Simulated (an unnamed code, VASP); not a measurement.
## One calculation of CuCl, two programs

```xyz
2
Lattice="0.0000 2.7101 2.7101 2.7101 0.0000 2.7101 2.7101 2.7101 0.0000" Properties=species:S:1:pos:R:3 pbc="T T T"
Cu    0.0000    0.0000    0.0000
Cl    4.0652    4.0652    4.0652
```

Alike in both runs: task electric field gradients; functional PBE; k mesh 13 × 13 × 13; occupations fermi-dirac, width 0.05 eV; no spin polarisation.

```csv
,VASP,unnamed code
version,VASP 6.6.1,unnamed code
potentials or method,"VASP PAW PBE potentials, release 64 (Cu, Cl)","PAW with the unnamed code's default frozen-core files, scalar-relativistic"
plane-wave cutoff (eV),520,420
valence electrons in the cell,18,26
```

|  | VASP | unnamed code | unnamed code less VASP |
| --- | --- | --- | --- |
| pressure (GPa) | 0.2 | 0.1 | -0.09 |

VASP's potentials hold 18 valence electrons a cell and the unnamed code's 26, so a difference there can come from the potentials and not from the codes.
